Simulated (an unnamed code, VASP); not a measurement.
# Sc: VASP beside the unnamed code

```
Sc
1.0
     0.00000    2.36132    2.36132
     2.36132    0.00000    2.36132
     2.36132    2.36132    0.00000
Sc
1
Direct
  0.00000 0.00000 0.00000
```

Change from the starting cell: strain +0.040 along x and y, +0.040 along z, atoms carried along.

Alike in both runs: task single point; functional r2SCAN; k mesh 18 × 18 × 18; occupations gaussian, width 0.15 eV; no spin polarisation.

```csv
,VASP,unnamed code
version,VASP 6.6.1,unnamed code
potentials or method,"VASP PAW PBE potentials, release 64 (Sc_sv)","scalar-relativistic, plane waves, PAW"
plane-wave cutoff (eV),520,500
valence electrons in the cell,11,11
```

```csv
,VASP,unnamed code,unnamed code less VASP
gap on the k mesh at the Fermi level (eV),none,none,-
pressure (GPa),-2.2,-2.3,-0.16
```

VASP's potentials were made for PBE, not for r2SCAN. A gap of «none» marks a metal or a gap that the smearing closes.

Cost of the runs:

- unnamed code: 5.9 s of wall time on 1 thread of an Arm Neoverse V1, started by `dft run input.yaml --threads 1 --pin off --max-ram 2560MiB --backend cpu --events-out ev --progress --plain --runs-dir out`.

Each time is that of a single run on a shared host, so it is rough. A run may also have computed things that aren't shown. The unnamed code was a development build. These times show the scale of the cost.
